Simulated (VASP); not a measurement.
The system is Zr2B3.

```
Zr B
1.0
     3.35233    0.00000    0.00000
    -1.67616    2.90320    0.00000
     0.00000    0.00000    5.21568
Zr B
2 3
Cartesian
  0.0000 1.9355 1.2778
  1.6762 0.9677 3.9378
  0.0000 0.0000 0.0000
  0.0000 1.9355 3.3641
  1.6762 0.9677 1.8516
```

* Program: VASP 6.6.1
* Task: relaxation of cell and atoms
* Functional: PBE
* Potentials or basis: VASP PAW PBE potentials, release 64 (Zr_sv, B_h)
* Cutoff: 1230 eV
* k mesh: 6 × 6 × 4
* Occupations: gaussian, width 0.1 eV
* Spin: no spin polarisation

At the start: pressure 87.8 GPa; volume 10.15 Å³/atom.

How do energy, volume and symmetry change on relaxing?

Over 29 steps the energy falls by 1195.9 meV/atom and the volume is 13.62 Å³/atom (+34.1 %); space group P-3m1 (No. 164, to 0.1 Å) before and after.

Step by step:
| step | energy change (eV) | largest force (eV/Å) | pressure (GPa) | volume (Å³) |
| --- | --- | --- | --- | --- |
| 1 | 0.0000 | 4.2945 | 87.77 | 50.76 |
| 2 | -1.2861 | 0.6991 | -25.09 | 103.35 |
| 3 | -4.8167 | 0.4045 | -3.45 | 72.73 |
| 4 | -4.8283 | 0.4244 | -1.71 | 71.76 |
| 5 | -4.8298 | 0.4344 | -0.82 | 71.29 |
| 6 | -4.8911 | 0.1682 | -0.26 | 70.80 |
| 7 | -4.8967 | 0.3718 | -0.02 | 70.63 |
| 8 | -4.9196 | 0.5250 | 0.03 | 70.52 |
| 9 | -4.9950 | 0.8895 | 0.13 | 70.15 |
| 10 | -5.0428 | 1.6909 | 2.01 | 69.21 |
| 11 | -5.0609 | 1.1095 | 0.78 | 69.69 |
| 12 | -5.0660 | 1.3059 | 1.12 | 69.54 |
| 13 | -5.0698 | 1.3404 | 1.14 | 69.53 |
| 14 | -5.0792 | 1.4390 | 1.19 | 69.51 |
| 15 | -5.0905 | 1.6035 | 1.31 | 69.47 |
| 16 | -5.0757 | 2.0024 | 1.89 | 69.37 |
| 17 | -5.0917 | 1.6650 | 1.41 | 69.45 |
| 18 | -5.1096 | 1.6555 | 1.23 | 69.50 |
| 19 | -5.1624 | 1.6231 | 0.78 | 69.66 |
| 20 | -5.2628 | 1.5448 | -0.16 | 69.96 |
| 21 | -5.4354 | 1.3629 | -1.89 | 70.57 |
| 22 | -5.6323 | 0.8924 | -4.65 | 71.76 |
| 23 | -5.7955 | 0.6387 | -3.23 | 70.50 |
| 24 | -5.9712 | 0.2257 | 1.00 | 67.67 |
| 25 | -5.9717 | 0.2130 | 1.35 | 67.49 |
| 26 | -5.9774 | 0.1222 | 0.28 | 67.92 |
| 27 | -5.9780 | 0.0843 | -0.16 | 68.12 |
| 28 | -5.9791 | 0.0518 | -0.11 | 68.10 |
| 29 | -5.9794 | 0.0351 | -0.08 | 68.08 |

Final structure:
```yaml
crystal:
  lattice:
    - [3.97371, 0.00000, 0.00000]
    - [-1.98685, 3.44133, 0.00000]
    - [0.00000, 0.00000, 4.97860]
  atoms:
    - { symbol: Zr, position: [0.33333, 0.66667, 0.24735] }
    - { symbol: Zr, position: [0.66667, 0.33333, 0.75265] }
    - { symbol: B, position: [0.00000, 0.00000, 0.00000] }
    - { symbol: B, position: [0.33333, 0.66667, 0.73671] }
    - { symbol: B, position: [0.66667, 0.33333, 0.26329] }
```

Caveat: the k points lie up to 0.32 Å⁻¹ apart in the final cell, too coarse for converged energies and pressures of a metal; the volume moved by over 15 % at a fixed basis, so the end points are rough; an odd number of electrons without spin polarisation forces a metal; a magnetic or distorted state may lie lower.

The PBE cell relaxation behind this (5 atoms in its input) took 35 min on one MPI rank of Intel Xeon Platinum 8375C (Ice Lake). Command: `mpirun -np 1 vasp_std > vasp.out`. The host was shared with other jobs, which can slow a run.
